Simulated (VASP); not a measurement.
# GaAs (R3m) in VASP: notebook, part 2 of 2

VASP 6.6.1.

## 4. Single point, r2SCAN (strained cell)

POSCAR

```
GaAs
1.0
   -0.0223857699      2.8160639246      2.8160639246
    2.8160639246     -0.0223857699      2.8160639246
    2.8160639246      2.8160639246     -0.0223857699
Ga As
1 1
Direct
   -0.0005400229     -0.0005400229     -0.0005400229
    0.2505400229      0.2505400229      0.2505400229
```

INCAR.step1

```
PREC = Accurate
ENCUT = 550
ISMEAR = 0
SIGMA = 0.02
LREAL = F
LASPH = T
NELM = 120
NBANDS = 16
GGA = PE
ALGO = Normal
EDIFF = 1E-5
LWAVE = T
LCHARG = F
GGA_COMPAT = F
```

INCAR.step2

```
PREC = Accurate
ENCUT = 550
EDIFF = 1E-6
ISMEAR = 0
SIGMA = 0.02
LREAL = F
LASPH = T
NELM = 120
ALGO = Normal
ISIF = 2
LWAVE = F
LCHARG = F
METAGGA = R2SCAN
LMIXTAU = T
NBANDS = 16
ISTART = 1
GGA_COMPAT = F
```

KPOINTS

```
Automatic mesh
0
Gamma
  9 9 9
```

Potentials or basis: VASP PAW PBE potentials, release 64 (Ga_d, As).

Launch:

```
> cat potpaw_PBE.64/Ga_d/POTCAR potpaw_PBE.64/As/POTCAR > POTCAR
> cp INCAR.step1 INCAR
> mpirun -np 1 vasp_std > vasp.out
> cp INCAR.step2 INCAR
> mpirun -np 1 vasp_std > vasp.out
```

OUTCAR:

```text
PREC = Accurate
   ENCUT = 550
   EDIFF = 1E-6
   ISMEAR = 0
   LREAL = F
   LASPH = T
   NELM = 120
   ISIF = 2
   METAGGA = R2SCAN
   ISTART = 1

 ion  position               nearest neighbor table
   1  0.999  0.999  0.999-   2 2.44   2 2.45   2 2.45   2 2.45
   2  0.251  0.251  0.251-   1 2.44   1 2.45   1 2.45   1 2.45

  LATTYP: Found a trigonal (rhomboedric) cell.
 ALAT       =     3.9825787095
 COS(alpha) =     0.4920351421

  Lattice vectors:

[... 191 lines left out ...]
      5     -11.4696      2.00000
      6      -9.5325      2.00000
[... 433 lines left out ...]
      3     -11.5072      2.00000
      4     -11.4956      2.00000
      5     -11.4562      2.00000
      6      -7.0618      2.00000
[... 8 lines left out ...]
     15      17.3751      0.00000
     16      17.9934      0.00000

 [... further k-points ...]
[... 5 lines left out ...]
  --------------------------------------------------------------------------------------
  -------------------------------------------------------------------------------------
  Total        0.1661709      0.1661709      0.1661709      0.1357756      0.1357756      0.1357756
  in kB        5.8906103      5.8906103      5.8906103      4.8131242      4.8131242      4.8131242
  external PRESSURE =       5.8906103 kB  Pullay stress =       0.0000000 kB

 VOLUME and BASIS-vectors are now :
 -----------------------------------------------------------------------------
  energy-cutoff  :      550.00
  volume of cell :       45.20
      direct lattice vectors                 reciprocal lattice vectors
    -0.022385770  2.816063925  2.816063925    -0.175449557  0.176855436  0.176855436
     2.816063925 -0.022385770  2.816063925     0.176855436 -0.175449557  0.176855436
     2.816063925  2.816063925 -0.022385770     0.176855436  0.176855436 -0.175449557

 POSITION                                       TOTAL-FORCE (eV/Angst)
 -----------------------------------------------------------------------------------
      5.60671      5.60671      5.60671        -0.000154     -0.000154     -0.000154
      1.40546      1.40546      1.40546         0.000154      0.000154      0.000154
 -----------------------------------------------------------------------------------
    total drift:                                0.000480      0.000480      0.000480

  FREE ENERGIE OF THE ION-ELECTRON SYSTEM (eV)
  ---------------------------------------------------
  free  energy   TOTEN  =       -27.0529751369 eV

  energy  without entropy=      -27.0529751369  energy(sigma->0) =      -27.05297514
```

OUTCAR.step1:

```text
PREC = Accurate
   ENCUT = 550
   ISMEAR = 0
   LREAL = F
   LASPH = T
[... 677 lines left out ...]
 -----------------------------------------------------------------------------------
      5.60671      5.60671      5.60671        -0.006069     -0.006069     -0.006069
      1.40546      1.40546      1.40546         0.006069      0.006069      0.006069
 -----------------------------------------------------------------------------------
    total drift:                                0.000092      0.000092      0.000092

  FREE ENERGIE OF THE ION-ELECTRON SYSTEM (eV)
  ---------------------------------------------------
  free  energy   TOTEN  =        -8.2485044534 eV

  energy  without entropy=       -8.2485044534  energy(sigma->0) =       -8.24850445
```

OSZICAR.step1:

```text
N       E                     dE             d eps       ncg     rms          rms(c)
DAV:   1     0.851974566422E+02    0.85197E+02   -0.91272E+03  2792   0.160E+03
DAV:   2    -0.162272669793E+01   -0.86820E+02   -0.82957E+02  3104   0.322E+02
DAV:   3    -0.830647511229E+01   -0.66837E+01   -0.66617E+01  3336   0.673E+01
DAV:   4    -0.840709456228E+01   -0.10062E+00   -0.10061E+00  3328   0.909E+00
DAV:   5    -0.840848874139E+01   -0.13942E-02   -0.13941E-02  3392   0.967E-01    0.290E+00
DAV:   6    -0.826698182355E+01    0.14151E+00   -0.21102E-01  4216   0.793E+00    0.175E+00
DAV:   7    -0.824715639512E+01    0.19825E-01   -0.63447E-02  3416   0.182E+00    0.561E-01
DAV:   8    -0.824799082633E+01   -0.83443E-03   -0.10326E-02  3200   0.114E+00    0.110E-01
DAV:   9    -0.824838877401E+01   -0.39795E-03   -0.93821E-04  3440   0.355E-01    0.504E-02
DAV:  10    -0.824845431036E+01   -0.65536E-04   -0.71654E-05  3592   0.893E-02    0.273E-02
DAV:  11    -0.824850414863E+01   -0.49838E-04   -0.69754E-05  3120   0.634E-02    0.300E-03
DAV:  12    -0.824850445343E+01   -0.30480E-06   -0.11163E-06  2520   0.159E-02
   1 F= -.82485045E+01 E0= -.82485045E+01  d E =-.218416E-28
```

Run time: 1.8 min. Hardware: 1 thread of Intel Xeon 6975P-C (Granite Rapids), shared host; peak memory 0.21 GiB.

Results:

| Item | Value |
| --- | --- |
| Free energy | -27.0530 eV |
| Pressure | 0.6 GPa |
| Band gap on the k mesh | 0.93 eV |

Stress tensor (GPa, compression positive):
```
0.59 0.48 0.48
0.48 0.59 0.48
0.48 0.48 0.59
```

Caveat: the cell differs from its parent crystal (strained cell); the PAW data sets were made with another functional, which shifts forces and pressure a little; an odd mesh through Γ misses points on the zone boundary, where band edges can lie.

## 5. Single point, r2SCAN

POSCAR is that of step 4.

INCAR.step1

```
SYSTEM = GaAs
PREC = Accurate ; ENCUT = 550
ISMEAR = 0 ; SIGMA = 0.01
LREAL = .False. ; LASPH = .True.
NELM = 120 ; NBANDS = 16
GGA = PE ; ALGO = Normal
EDIFF = 1E-5 ; LWAVE = .True.
LCHARG = .False. ; GGA_COMPAT = .False.
```

INCAR.step2

```
SYSTEM = GaAs
PREC = Accurate ; ENCUT = 550
EDIFF = 1E-6 ; ISMEAR = 0
SIGMA = 0.01 ; LREAL = .False.
LASPH = .True. ; NELM = 120
ALGO = Normal ; ISIF = 2
LWAVE = .False. ; LCHARG = .True.
METAGGA = R2SCAN ; LMIXTAU = .True.
LELF = .True. ; LVHAR = .True.
NBANDS = 16 ; ISTART = 1
GGA_COMPAT = .False.
```

KPOINTS

```
regular mesh
0
Gamma
  9 9 9
  0 0 0
```

Potentials or basis: VASP PAW PBE potentials, release 64 (Ga_d, As).

Launch:

```
> cat potpaw_PBE.64/Ga_d/POTCAR potpaw_PBE.64/As/POTCAR > POTCAR
> cp INCAR.step1 INCAR
> mpirun -np 1 vasp_std > vasp.out
> cp INCAR.step2 INCAR
> mpirun -np 1 vasp_std > vasp.out
```

OUTCAR:

```text
SYSTEM = GaAs
   PREC = Accurate
   ENCUT = 550
   EDIFF = 1E-6
   ISMEAR = 0
   LREAL = .False.
   LASPH = .True.
   NELM = 120
   ISIF = 2
   METAGGA = R2SCAN
   ISTART = 1

 ion  position               nearest neighbor table
   1  0.999  0.999  0.999-   2 2.44   2 2.45   2 2.45   2 2.45
   2  0.251  0.251  0.251-   1 2.44   1 2.45   1 2.45   1 2.45

  LATTYP: Found a trigonal (rhomboedric) cell.
 ALAT       =     3.9825787095
 COS(alpha) =     0.4920351421

  Lattice vectors:

[... 644 lines left out ...]

  FORCE on cell =-STRESS in cart. coord.  units (eV):
  Direction    XX          YY          ZZ          XY          YZ          ZX
  --------------------------------------------------------------------------------------
  -------------------------------------------------------------------------------------
  Total        0.1661709      0.1661709      0.1661709      0.1357756      0.1357756      0.1357756
  in kB        5.8906100      5.8906100      5.8906100      4.8131249      4.8131249      4.8131249
  external PRESSURE =       5.8906100 kB  Pullay stress =       0.0000000 kB

 VOLUME and BASIS-vectors are now :
 -----------------------------------------------------------------------------
  energy-cutoff  :      550.00
  volume of cell :       45.20
      direct lattice vectors                 reciprocal lattice vectors
    -0.022385770  2.816063925  2.816063925    -0.175449557  0.176855436  0.176855436
     2.816063925 -0.022385770  2.816063925     0.176855436 -0.175449557  0.176855436
     2.816063925  2.816063925 -0.022385770     0.176855436  0.176855436 -0.175449557

 POSITION                                       TOTAL-FORCE (eV/Angst)
 -----------------------------------------------------------------------------------
      5.60671      5.60671      5.60671        -0.000154     -0.000154     -0.000154
      1.40546      1.40546      1.40546         0.000154      0.000154      0.000154
 -----------------------------------------------------------------------------------
    total drift:                                0.000480      0.000480      0.000480

  FREE ENERGIE OF THE ION-ELECTRON SYSTEM (eV)
  ---------------------------------------------------
  free  energy   TOTEN  =       -27.0529751368 eV

  energy  without entropy=      -27.0529751368  energy(sigma->0) =      -27.05297514
```

OUTCAR.step1:

```text
SYSTEM = GaAs
   PREC = Accurate
   ENCUT = 550
   ISMEAR = 0
   LREAL = .False.
   LASPH = .True.
[... 678 lines left out ...]
      5.60671      5.60671      5.60671        -0.006069     -0.006069     -0.006069
      1.40546      1.40546      1.40546         0.006069      0.006069      0.006069
 -----------------------------------------------------------------------------------
    total drift:                                0.000092      0.000092      0.000092

  FREE ENERGIE OF THE ION-ELECTRON SYSTEM (eV)
  ---------------------------------------------------
  free  energy   TOTEN  =        -8.2485044535 eV

  energy  without entropy=       -8.2485044535  energy(sigma->0) =       -8.24850445
```

It took 1.7 min on 1 thread of Intel Xeon 6975P-C (Granite Rapids), shared host; peak memory 0.22 GiB.

Results:

| Quantity | Value |
| --- | --- |
| Free energy | -27.0530 eV |
| Pressure | 0.6 GPa |
| Band gap on the k mesh | 0.93 eV |

Caveat: the PAW data sets were made with another functional, which shifts forces and pressure a little; an odd mesh through Γ misses points on the zone boundary, where band edges can lie.

## 6. Overview

```tsv
cell	smearing	gap on the mesh (eV)	pressure (GPa)
a = 3.983 Å, angles 60.6°, 2 atoms	gaussian 0.02 eV	0.92	0.5
a = 3.982 Å, angles 60.5°, 2 atoms	gaussian 0.02 eV	0.93	0.6
a = 3.983 Å, angles 60.5°, 2 atoms	gaussian 0.02 eV	0.93	0.6
a = 3.983 Å, angles 60.5°, 2 atoms	gaussian 0.01 eV	0.93	0.6
```

Alike in all rows: task single point; level r2SCAN; potentials or basis VASP PAW PBE potentials, release 64 (Ga_d, As); no spin polarisation; k mesh 9 × 9 × 9; cutoff (eV) 550.

Caveats: the PAW data sets were made with another functional, which shifts forces and pressure a little; an odd mesh through Γ misses points on the zone boundary, where band edges can lie.

Total energies depend on the potentials used, so only differences within one code and one set of settings carry meaning.
